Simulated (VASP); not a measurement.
Set up this calculation in VASP 6.6.1, as the native input.

| Property | Result |
| --- | --- |
| Task | single point |
| Functional | PBE |
| Potentials or basis | VASP PAW PBE potentials, release 64 (Mg, Se) |
| Cutoff | 600 eV |
| k mesh | 4 × 4 × 4 |
| Occupations | gaussian, width 0.15 eV |
| Spin | no spin polarisation |
| Dipole correction | no |
| Further INCAR settings | ALGO = Normal; EDIFF = 1e-06; NBANDS = 11 |

The structure of MgSe lies in POSCAR:

```
MgSe
1.0
    5.1773428763     -0.0000000040      0.0000000000
   -2.5886714347      4.4837104569      0.0000000000
    0.0000000000      0.0000000000      4.6645221711
Mg Se
1 1
Direct
    0.0000000000      0.0000000000      0.5000000000
    0.0000000000      0.0000000000      0.0000000000
```

The cell was built from a structure type or drawn by symmetry, and may not be a known phase.

These files were run (other wordings do the same):

INCAR

```
ALGO = Normal
EDIFF = 1E-6
ENCUT = 600
GGA = PE
GGA_COMPAT = F
ISIF = 2
ISMEAR = 0
LASPH = T
LCHARG = F
LREAL = F
LWAVE = F
NBANDS = 11
NELM = 120
PREC = Accurate
SIGMA = 0.15
```

KPOINTS

```
k-points
0
Gamma
  4 4 4
```

Potentials or basis: VASP PAW PBE potentials, release 64 (Mg, Se).

Launch:

```console
$ cat potpaw_PBE.64/Mg/POTCAR potpaw_PBE.64/Se/POTCAR > POTCAR
$ mpirun -np 1 vasp_std > vasp.out
```

Results of the run:

* Pressure: 0.3 GPa
* Band gap on the k mesh: 1.08 eV (least direct gap 1.35 eV)

Run time: 21 s on 1 thread of Intel(R) Xeon(R) Platinum 8259CL CPU @ 2.50GHz (Skylake/Cascade Lake) (shared host), peak memory 0.24 GiB.
